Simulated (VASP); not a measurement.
Write the native input for VASP 6.6.1 that does the following.

| Property | Result |
| --- | --- |
| Task | single point |
| Functional | LDA |
| Potentials or basis | VASP PAW LDA potentials, release 64 (Zr_sv) |
| Cutoff | 500 eV |
| k mesh | 15 × 15 × 8 |
| Occupations | gaussian, width 0.1 eV |
| Spin | no spin polarisation |
| Dipole correction | no |
| Further INCAR settings | ALGO = Normal; EDIFF = 1e-06; NBANDS = 19 |

The structure of Zr lies in POSCAR:

```
Zr
1.0
    3.1433764730      0.0000000000      0.0000000000
   -1.5716882365      2.7222438792      0.0000000000
    0.0000000000      0.0000000000      5.0918254659
Zr
2
Direct
    0.3333333333      0.6666666667      0.2500000000
    0.6666666667      0.3333333333      0.7500000000
```

The input as run:

INCAR

```
SYSTEM = Zr
PREC = Accurate
ENCUT = 500
EDIFF = 1E-6
ISMEAR = 0
SIGMA = 0.1
LREAL = .FALSE.
LASPH = .TRUE.
NELM = 120
ALGO = Normal
ISIF = 2
LWAVE = .FALSE.
LCHARG = .TRUE.
LELF = .TRUE.
LVHAR = .TRUE.
NBANDS = 19
GGA_COMPAT = .FALSE.
```

KPOINTS

```
Automatic mesh
0
G
  15 15 8
  0 0 0
```

Potentials or basis: VASP PAW LDA potentials, release 64 (Zr_sv).

Command:

```sh
$ cat potpaw_LDA.64/Zr_sv/POTCAR > POTCAR
$ mpirun -np 1 vasp_std > vasp.out
```

Results of the run:

- Pressure: 0.1 GPa
- Band gap on the k mesh: zero (bands 12 and 13 overlap by 1.35 eV)

Wall time 54 s on 1 thread of Intel(R) Xeon(R) Processor (Emerald Rapids) (shared host), peak memory 0.2 GiB.
